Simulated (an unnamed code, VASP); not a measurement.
## One calculation of Ru, two programs

INCAR

```
SYSTEM = Ru
ALGO = Normal
EDIFF = 1E-6
ENCUT = 520
GGA = PS
ISIF = 2
ISMEAR = 0
LASPH = .TRUE.
LCHARG = .FALSE.
LREAL = .FALSE.
LWAVE = .FALSE.
NBANDS = 21
NELM = 60
PREC = Accurate
SIGMA = 0.1
```

Contents of KPOINTS:

```
k-points
0
G
  14 14 8
  0 0 0
```

POSCAR

```
Ru
1.0
    2.7058000000      0.0000000000      0.0000000000
   -1.3529000000      2.3432920000      0.0000000000
    0.0000000000      0.0000000000      4.2819000000
Ru
2
Direct
    0.3518121566      0.6666666667      0.2500000000
    0.6666666667      0.3333333333      0.7500000000
```

Input for the unnamed code:

```yaml
crystal:
  lattice:
    - [2.7058, 0.0, 0.0]
    - [-1.3529, 2.343292, 0.0]
    - [0.0, 0.0, 4.2819]
  atoms:
    - { symbol: Ru, position: [0.3518121566018676, 0.6666666666666666, 0.25] }
    - { symbol: Ru, position: [0.6666666666666666, 0.3333333333333333, 0.75] }
basis:
  ecutwfc: 420.0
kpoints:
  mp_grid:
    grid: [14, 14, 8]
hamiltonian:
  xc: pbesol
scf:
  occupations:
    method: gaussian
    width: 0.1
output:
  forces: true
```

Alike in both runs: task single point; functional PBEsol; k mesh 14 × 14 × 8; occupations gaussian, width 0.1 eV; no spin polarisation.

|  | VASP | unnamed code |
| --- | --- | --- |
| version | VASP 6.6.1 | unnamed code |
| potentials or method | VASP PAW PBE potentials, release 64 (Ru_pv), cutoff 520 eV | plane waves, PAW |
| valence electrons in the cell | 28 | 32 |

```csv
,VASP,unnamed code,unnamed code less VASP
rms of the force components (eV/Å),0.177,0.177,-0.0001
```

VASP's potentials were made for PBE, not for PBEsol. Atom by atom the forces differ by 0.000 eV/Å (rms over components). With one functional, cell and mesh, what is left measures potentials, basis and numerics. VASP's potentials hold 28 valence electrons a cell and the unnamed code's 32, so a difference there can come from the potentials and not from the codes.
